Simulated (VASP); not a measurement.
TiCo: relaxation of cell and atoms with PBEsol

Crystal: TiCo.

```
Co Ti
1.0
     2.98611    0.00000    0.00000
     0.00000    2.98611    0.00000
     0.00000    0.00000    2.98611
Co Ti
1 1
Direct
  0.50000 0.50000 0.50000
  0.00000 0.00000 0.00000
```

```
Program                : VASP 6.6.1
Task                   : relaxation of cell and atoms
Functional             : PBEsol
Potentials or basis    : VASP PAW PBE potentials, release 64 (Co, Ti_sv)
Cutoff                 : 600 eV
k mesh                 : 9 × 9 × 9
Occupations            : fermi-dirac, width 0.05 eV
Spin                   : collinear spin, ferromagnetic start
Starting moments       : [2.0, 1.0] μB
Target pressure        : 2 GPa
Dipole correction      : no
Further INCAR settings : ALGO = Fast; EDIFF = 1e-06; IBRION = 2; EDIFFG = -0.01; NSW = 60; ISIF = 3
```

```yaml
Relaxed_volume: 12.50 Å³/atom
Relaxed_cell: a = 2.924 Å, b = 2.924 Å, c = 2.924 Å, α = 90.00°, β = 90.00°, γ = 90.00°
Space_group_after_relaxing_to_0.1_Å: Pm-3m (No. 221)
Energy_change_on_relaxing_the_run_minimises_the_enthalpy: -18.3 meV/atom
Ionic_steps: 5
Pressure_after_relaxing: 2.1 GPa
Net_moment: 0.55 μB per cell
Site_moments: Co +0.59; Ti -0.02 μB
Valence_electrons_inside_the_program's_atomic_spheres: Co 8.40; Ti 10.38
```

Step by step:
| step | energy change (eV) | largest force (eV/Å) | pressure (GPa) | volume (Å³) |
| --- | --- | --- | --- | --- |
| 1 | 0.0000 | 0.0000 | -8.65 | 26.63 |
| 2 | 0.0745 | 0.0000 | 17.68 | 23.36 |
| 3 | -0.0381 | 0.0000 | 0.84 | 25.17 |
| 4 | -0.0370 | 0.0000 | 1.81 | 25.03 |
| 5 | -0.0366 | 0.0000 | 2.08 | 25.00 |

Final structure:
```yaml
crystal:
  lattice:
    - [2.92395, 0.00000, 0.00000]
    - [0.00000, 2.92395, 0.00000]
    - [0.00000, 0.00000, 2.92395]
  atoms:
    - { symbol: Co, position: [0.50000, 0.50000, 0.50000] }
    - { symbol: Ti, position: [0.00000, 0.00000, 0.00000] }
```

Levels at points of the mesh, in eV from the Fermi level:
Spin up:
```tsv
k point	band 8	band 9	band 10	band 11	band 12	band 13
(0.00, 0.00, 0.00)	-1.84	-1.84	-1.84	0.61	0.61	2.90
```
Spin down:
```csv
k point,band 6,band 7,band 8,band 9,band 10,band 11,band 12,band 13,band 14,band 15
"(0.00, 0.00, 0.00)",-3.98,-3.98,-1.47,-1.47,-1.47,0.95,0.95,2.97,2.97,2.97
```

Run time: 5.7 min on 1 thread of Intel(R) Xeon(R) Platinum 8259CL CPU @ 2.50GHz (Skylake/Cascade Lake) (shared host), peak memory 0.18 GiB.

Caveat: the cell is relaxed towards a set pressure, so the run minimises the enthalpy, not the energy; the PAW data sets were made with another functional, which shifts forces and pressure a little.
